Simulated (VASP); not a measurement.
Input of a VASP 6.6.1 run:

File INCAR:

```
PREC     = Accurate       # precision mode
ENCUT    = 400            # plane-wave cutoff, eV
EDIFF    = 1E-6           # SCF threshold, eV
ISMEAR   = 0              # smearing method
SIGMA    = 0.04           # smearing width, eV
LREAL    = F              # projectors in reciprocal space
LASPH    = T              # aspherical terms in the spheres
NELM     = 120            # most SCF steps
ALGO     = Normal         # electronic algorithm
ISIF     = 2              # what is computed and relaxed
LWAVE    = F              # write WAVECAR
LCHARG   = F              # write CHGCAR
LDIPOL   = T            
IDIPOL   = 3            
DIPOL    = 0.5 0.5 0.497
GGA      = PE             # functional
IVDW     = 12             # dispersion correction
NBANDS   = 39             # bands
GGA_COMPAT= F            
NELMDL   = -8
```

Contents of KPOINTS:

```
Automatic mesh
0
Gamma
  12 12 1
```

File POSCAR:

```
In2Te2PtS2
1.0
    3.9237330363      0.0000000000      0.0000000000
   -1.9618665181      3.3980524871      0.0000000000
    0.0000000000      0.0000000000     26.1800000000
Te Pt S In
2 1 2 2
Direct
    0.3333333333      0.6666666667      0.2727452742
    0.6666666667      0.3333333333      0.3822271574
    0.0000000000      0.0000000000      0.3275477139
    0.6666666667      0.3333333333      0.5250564140
    0.6666666667      0.3333333333      0.7213337699
    0.0000000000      0.0000000000      0.5697629461
    0.0000000000      0.0000000000      0.6768805824
```

Potentials or basis: VASP PAW PBE potentials, release 64 (Te, Pt, S, In_d).

Run with:

```console
$ cat potpaw_PBE.64/Te/POTCAR potpaw_PBE.64/Pt/POTCAR potpaw_PBE.64/S/POTCAR potpaw_PBE.64/In_d/POTCAR > POTCAR
$ mpirun -np 1 vasp_std > vasp.out
```

Q: Predict the dispersion energy per atom.

A: -0.301 eV.

Q: Predict the largest force.

A: 0.020 eV/Å.

Q: What does it give for the band gap on the k mesh?

A: 0.11 eV.

Forces in eV/Å, atoms in the order of the input:
```
Te   0.000  0.000  0.020
Te   0.000  0.000 -0.020
Pt   0.000  0.000 -0.001
S    0.000  0.000 -0.004
S    0.000  0.000  0.006
In   0.000  0.000  0.009
In   0.000  0.000 -0.010
```

Caveat: spin-orbit coupling is left out, which moves the levels of the heavy elements.

The PBE+D3(BJ) single point behind this (7 atoms in its input) took 8.4 min of wall time on one MPI rank of Intel Xeon 8481C. The host was shared with other jobs.
